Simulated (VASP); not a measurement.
# TiGe6As2 (Fm-3m) in VASP: single point with PBE

Aim: the single point of TiGe6As2 with PBE.

All numbers are computed with VASP 6.6.1; they aren't measurements. Logs are shortened: lines on timing, memory, paths and dates and some standing lists are left out, and cuts for length are marked.

## Step 1: The cell of the first run

Symmetry: Fm-3m, No. 225, cubic system. Conventional cell: a = 8.690 Å, b = 8.690 Å, c = 8.690 Å, α = 90.00°, β = 90.00°, γ = 90.00°. Within 2.6 Å of Ti (site symmetry m-3m) lie 6 Ge at 1.96 Å. Within 2.6 Å of Ge (site symmetry 4mm) lie 1 Ti at 1.96 Å. Within 4.1 Å of As (site symmetry -43m) lie 12 Ge at 3.08 Å and 4 Ti at 3.76 Å.

The cell was generated, and may not be a known phase.

## Step 2: Single point, PBE

File INCAR:

```
SYSTEM = TiGe6As2
ALGO = Normal ; EDIFF = 1E-6
ENCUT = 520 ; GGA = PE
ISIF = 2 ; ISMEAR = 0
LASPH = .True. ; LCHARG = .False.
LREAL = .False. ; LWAVE = .False.
NBANDS = 63 ; NELM = 80
PREC = Accurate ; SIGMA = 0.1
```

File KPOINTS:

```
k-points
0
Gamma
  4 4 4
  0 0 0
```

File POSCAR:

```
TiGe6As2
1.0
    0.0000000000      4.3450562400      4.3450562400
    4.3450562400      0.0000000000      4.3450562400
    4.3450562400      4.3450562400      0.0000000000
Ti Ge As
1 6 2
Direct
    0.0000000000      0.0000000000      0.0000000000
    0.7744643700      0.7744643700      0.2255356300
    0.2255356300      0.7744643700      0.2255356300
    0.7744643700      0.2255356300      0.2255356300
    0.2255356300      0.2255356300      0.7744643700
    0.7744643700      0.2255356300      0.7744643700
    0.2255356300      0.7744643700      0.7744643700
    0.7500000000      0.7500000000      0.7500000000
    0.2500000000      0.2500000000      0.2500000000
```

Potentials or basis: VASP PAW PBE potentials, release 64 (Ti_sv, Ge_d, As).

Command:

```bash
$ cat potpaw_PBE.64/Ti_sv/POTCAR potpaw_PBE.64/Ge_d/POTCAR potpaw_PBE.64/As/POTCAR > POTCAR
$ mpirun -np 1 vasp_std > vasp.out
```

OUTCAR:

```text
SYSTEM = TiGe6As2
   EDIFF = 1E-6
   ENCUT = 520
   GGA = PE
   ISIF = 2
   ISMEAR = 0
   LASPH = .True.
   LREAL = .False.
   NELM = 80
   PREC = Accurate

 ion  position               nearest neighbor table
   1  0.000  0.000  0.000-   2 1.96   3 1.96   4 1.96   5 1.96   6 1.96   7 1.96
   2  0.774  0.774  0.226-   1 1.96   3 2.77   4 2.77   6 2.77   7 2.77
   3  0.226  0.774  0.226-   1 1.96   2 2.77   4 2.77   5 2.77   7 2.77
   4  0.774  0.226  0.226-   1 1.96   2 2.77   3 2.77   5 2.77   6 2.77
   5  0.226  0.226  0.774-   1 1.96   3 2.77   4 2.77   6 2.77   7 2.77
   6  0.774  0.226  0.774-   1 1.96   2 2.77   4 2.77   5 2.77   7 2.77
   7  0.226  0.774  0.774-   1 1.96   2 2.77   3 2.77   5 2.77   6 2.77
   8  0.750  0.750  0.750-
   9  0.250  0.250  0.250-

  LATTYP: Found a face centered cubic cell.
 ALAT       =     8.6901124800

  Lattice vectors:

 A1 = (   0.0000000000,   4.3450562400,   4.3450562400)
 A2 = (   4.3450562400,   0.0000000000,   4.3450562400)
 A3 = (   4.3450562400,   4.3450562400,   0.0000000000)

Analysis of symmetry for initial positions (statically):
=====================================================================
 Subroutine PRICEL returns:
 Original cell was already a primitive cell.

 Routine SETGRP: Setting up the symmetry group for a
 face centered cubic supercell.

 Subroutine GETGRP returns: Found 48 space group operations
 (whereof 48 operations were pure point group operations)
 out of a pool of 48 trial point group operations.

The static configuration has the point symmetry O_h .

Analysis of symmetry for dynamics (positions and initial velocities):
=====================================================================
 Subroutine PRICEL returns:
 Original cell was already a primitive cell.

 Routine SETGRP: Setting up the symmetry group for a
 face centered cubic supercell.

 Subroutine GETGRP returns: Found 48 space group operations
 (whereof 48 operations were pure point group operations)
 out of a pool of 48 trial point group operations.

The dynamic configuration has the point symmetry O_h .

 Subroutine INISYM returns: Found 48 space group operations
 (whereof 48 operations are pure point group operations),
 and found     1 'primitive' translations

----------------------------------------------------------------------------------------

                                     Primitive cell

  volume of cell :     164.0651

  direct lattice vectors                    reciprocal lattice vectors
     0.000000000  4.345056240  4.345056240    -0.115073309  0.115073309  0.115073309
     4.345056240  0.000000000  4.345056240     0.115073309 -0.115073309  0.115073309
     4.345056240  4.345056240  0.000000000     0.115073309  0.115073309 -0.115073309

  length of vectors
     6.144837464  6.144837464  6.144837464     0.199312818  0.199312818  0.199312818

  position of ions in fractional coordinates (direct lattice)
     0.000000000  0.000000000  0.000000000
     0.774464370  0.774464370  0.225535630
     0.225535630  0.774464370  0.225535630
     0.774464370  0.225535630  0.225535630
     0.225535630  0.225535630  0.774464370
     0.774464370  0.225535630  0.774464370
     0.225535630  0.774464370  0.774464370
     0.750000000  0.750000000  0.750000000
     0.250000000  0.250000000  0.250000000

  ion indices of the primitive-cell ions
   primitive index   ion index
                 1           1
                 2           2
                 3           3
                 4           4
                 5           5
                 6           6
                 7           7
                 8           8
                 9           9

----------------------------------------------------------------------------------------

 KPOINTS: k-points

Automatic generation of k-mesh.
 Grid dimensions read from file:
 generate k-points for:    4    4    4

 Generating k-lattice:

  Cartesian coordinates                     Fractional coordinates (reciprocal lattice)
    -0.028768327  0.028768327  0.028768327     0.250000000  0.000000000  0.000000000
     0.028768327 -0.028768327  0.028768327     0.000000000  0.250000000  0.000000000
     0.028768327  0.028768327 -0.028768327     0.000000000  0.000000000  0.250000000

  Length of vectors
     0.049828205  0.049828205  0.049828205

  Shift w.r.t. Gamma in fractional coordinates (k-lattice)
     0.000000000  0.000000000  0.000000000

 Subroutine IBZKPT returns following result:
 ===========================================

 Found      8 irreducible k-points:

 Following reciprocal coordinates:
            Coordinates               Weight
  0.000000  0.000000  0.000000      1.000000
  0.250000  0.000000  0.000000      8.000000
  0.500000  0.000000  0.000000      4.000000
  0.250000  0.250000  0.000000      6.000000
  0.500000  0.250000  0.000000     24.000000
 -0.250000  0.250000  0.000000     12.000000
  0.500000  0.500000  0.000000      3.000000
 -0.250000  0.500000  0.250000      6.000000
   k-points           NKPTS =      8   k-points in BZ     NKDIM =      8   number of bands    NBANDS=     63
   number of dos      NEDOS =    301   number of ions     NIONS =      9
   total plane-waves  NPLWV = 110592
   dimension x,y,z NGX =    48 NGY =   48 NGZ =   48
   dimension x,y,z NGXF=    96 NGYF=   96 NGZF=   96
   ions per type =               1   6   2
   NGX,Y,Z   is equivalent  to a cutoff of  12.99, 12.99, 12.99 a.u.
   NGXF,Y,Z  is equivalent  to a cutoff of  25.97, 25.97, 25.97 a.u.
 SYSTEM =  TiGe6As2
   PREC   = accura    normal or accurate (medium, high low for compatibility)
   ISTART =      0    job   : 0-new  1-cont  2-samecut
   ICHARG =      2    charge: 1-file 2-atom 10-const
   ISPIN  =      1    spin polarized calculation?
   LNONCOLLINEAR =      F non collinear calculations
   LSORBIT =      F    spin-orbit coupling
   LASPH  =      T    aspherical Exc in radial PAW
   ENCUT  =  520.0 eV  38.22 Ry    6.18 a.u.  11.43 11.43 11.43*2*pi/ulx,y,z
   NELM   =     80;   NELMIN=  2; NELMDL= -5     # of ELM steps
   EDIFF  = 0.1E-05   stopping-criterion for ELM
   LREAL  =      F    real-space projection
   EDIFFG = 0.1E-04   stopping-criterion for IOM
   NSW    =      0    number of steps for IOM
   IBRION =     -1    ionic relax: 0-MD 1-quasi-New 2-CG
   NFREE  =      0    steps in history (QN), initial steepest desc. (CG)
   ISIF   =      2    stress and relaxation
   ISYM   =      2    0-nonsym 1-usesym 2-fastsym
   POTIM  = 0.5000    time-step for ionic-motion
   TEBEG  =    0.0;   TEEND  =   0.0 temperature during run
   PSTRESS=    0.0 pullay stress
   NELECT =     106.0000    total number of electrons
   NUPDOWN=      -1.0000    fix difference up-down
   EMIN   =  10.00;   EMAX   =-10.00  energy-range for DOS
   EFERMI =   0.00;   METHOD = LEGACY
   ISMEAR =     0;   SIGMA  =   0.10  broadening in eV -4-tet -1-fermi 0-gaus
   EFERMI_NEDOS =   21; number of points for ismear=-14 and -15
   IALGO  =     38    algorithm
   IMIX   =      4    mixing-type and parameters
     AMIX     =   0.40;   BMIX     =  1.00
     AMIX_MAG =   1.60;   BMIX_MAG =  1.00
  volume/ion in A,a.u.               =      18.23       123.02
  Fermi-wavevector in a.u.,A,eV,Ry     =   1.415266  2.674465 27.252165  2.002978
  Thomas-Fermi vector in A             =   2.536722
   LORBIT       =      0    0 simple, 1 ext, 2 COOP (PROOUT), +10 PAW based schemes
   GGA     = PE    functional components
   LHFCALC =     F    Hartree Fock is set to
   AEXX    =    0.0000 exact exchange contribution
   IVDW    =     0    specifies the selected vdW correction
   LEPSILON=     F    determine dielectric tensor
   LRPA    =     F    only Hartree local field effects (RPA)
 non-spin polarized calculation
 Gauss-broadening in eV      SIGMA  =   0.10
  energy-cutoff  :      520.00
  volume of cell :      164.07
 maximum number of plane-waves:      4477
 NGX is ok and might be reduce to    48

 number of electron     105.9999998 magnetization

 Free energy of the ion-electron system (eV)
  ---------------------------------------------------
  ext. energy  EPLUGINS =         0.00000000
  ---------------------------------------------------
  free energy    TOTEN  =       -25.12823274 eV

  energy without entropy =      -25.05746804  energy(sigma->0) =      -25.09285039

 E-fermi :   6.6700     XC(G=0): -11.0930

 val. band max:        6.6660202227   @ k =   0.5000   0.2500   0.0000
 cond. band min:       6.6911166494   @ k =   0.2500   0.2500   0.0000
 fundamental gap:      0.0250964267
 Fermi energy:         6.6699545808

 k-point     1 :       0.0000    0.0000    0.0000
  band No.  band energies     occupation
      1     -48.5435      2.00000
      2     -25.6789      2.00000
      3     -25.6789      2.00000
      4     -25.6789      2.00000
      5     -18.2830      2.00000
      6     -18.2830      2.00000
[... 55 lines left out ...]
     62      12.7008      0.00000
     63      12.7044      0.00000

 k-point     2 :       0.2500    0.0000    0.0000
  band No.  band energies     occupation
      1     -48.5434      2.00000
      2     -25.6790      2.00000
      3     -25.6788      2.00000
      4     -25.6788      2.00000
      5     -18.2794      2.00000
      6     -18.2780      2.00000
[... 55 lines left out ...]
     62      11.4017      0.00000
     63      11.4017      0.00000

 k-point     3 :       0.5000    0.0000    0.0000
  band No.  band energies     occupation
      1     -48.5435      2.00000
      2     -25.6791      2.00000
      3     -25.6787      2.00000
      4     -25.6787      2.00000
      5     -18.2755      2.00000
      6     -18.2753      2.00000
[... 319 lines left out ...]
     62       9.7869      0.00000
     63      10.7724      0.00000

 k-point     8 :      -0.2500    0.5000    0.2500
  band No.  band energies     occupation
      1     -48.5434      2.00000
      2     -25.6788      2.00000
      3     -25.6788      2.00000
      4     -25.6788      2.00000
      5     -18.2779      2.00000
      6     -18.2730      2.00000
[... 55 lines left out ...]
     62       9.6841      0.00000
     63       9.9510      0.00000

------------------------ aborting loop because EDIFF is reached ----------------------------------------

  FORCE on cell =-STRESS in cart. coord.  units (eV):
  Direction    XX          YY          ZZ          XY          YZ          ZX
  --------------------------------------------------------------------------------------
  -------------------------------------------------------------------------------------
  Total       41.3031069     41.3031069     41.3031069     -0.0000000      0.0000000      0.0000000
  in kB      403.3453936    403.3453936    403.3453936     -0.0000000      0.0000000      0.0000000
  external PRESSURE =     403.3453936 kB  Pullay stress =       0.0000000 kB

 VOLUME and BASIS-vectors are now :
 -----------------------------------------------------------------------------
  energy-cutoff  :      520.00
  volume of cell :      164.07
      direct lattice vectors                 reciprocal lattice vectors
     0.000000000  4.345056240  4.345056240    -0.115073309  0.115073309  0.115073309
     4.345056240  0.000000000  4.345056240     0.115073309 -0.115073309  0.115073309
     4.345056240  4.345056240  0.000000000     0.115073309  0.115073309 -0.115073309

 POSITION                                       TOTAL-FORCE (eV/Angst)
 -----------------------------------------------------------------------------------
      0.00000      0.00000      0.00000         0.000000     -0.000000      0.000000
      4.34506      4.34506      6.73018         0.000000     -0.000000    -11.381920
      4.34506      1.95993      4.34506         0.000000     11.381920      0.000000
      1.95993      4.34506      4.34506        11.381920     -0.000000      0.000000
      4.34506      4.34506      1.95993         0.000000     -0.000000     11.381920
      4.34506      6.73018      4.34506         0.000000    -11.381920      0.000000
      6.73018      4.34506      4.34506       -11.381920     -0.000000      0.000000
      6.51758      6.51758      6.51758         0.000000      0.000000      0.000000
      2.17253      2.17253      2.17253         0.000000      0.000000      0.000000
 -----------------------------------------------------------------------------------
    total drift:                                0.000000     -0.000000     -0.000000

  FREE ENERGIE OF THE ION-ELECTRON SYSTEM (eV)
  ---------------------------------------------------
  free  energy   TOTEN  =       -25.1282327448 eV

  energy  without entropy=      -25.0574680441  energy(sigma->0) =      -25.09285039
```

Wall time 4.8 min (1 thread of Intel Xeon 8481C, shared host); peak memory 0.36 GiB.

Results:

```yaml
Free_energy: -25.1282 eV
Pressure: 40.3 GPa
Largest_force: 11.382 eV/Å
Band_gap_on_the_k_mesh: zero (bands 53 and 54 overlap by 0.97 eV)
```

Forces in eV/Å, atoms in the order of the input:
```
Ti    0.000   0.000   0.000
Ge    0.000   0.000 -11.382
Ge    0.000  11.382   0.000
Ge   11.382   0.000   0.000
Ge    0.000   0.000  11.382
Ge    0.000 -11.382   0.000
Ge  -11.382   0.000   0.000
As    0.000   0.000   0.000
As    0.000   0.000   0.000
```

Levels at points of the mesh, in eV from the Fermi level:
```
           k point  band 48  band 49  band 50  band 51  band 52  band 53  band 54  band 55  band 56  band 57
(0.00, 0.00, 0.00)    -3.85    -3.78     0.11     0.11     0.21     0.21     0.21     2.06     2.06     2.06
(0.50, 0.00, 0.00)    -2.51    -1.82    -1.54    -1.54    -0.21     0.54     0.68     0.68     0.79     0.79
(0.50, 0.50, 0.00)    -1.56    -1.12    -1.12    -1.11    -0.88    -0.88    -0.43    -0.24     0.37     0.68
```

Caveat: the cell stands under pressure; forces of over 1 eV/Å act on the atoms, so gaps and moduli don't describe the material at rest.

The gap in the log of VASP goes by the Fermi energy; the results here count the filled bands.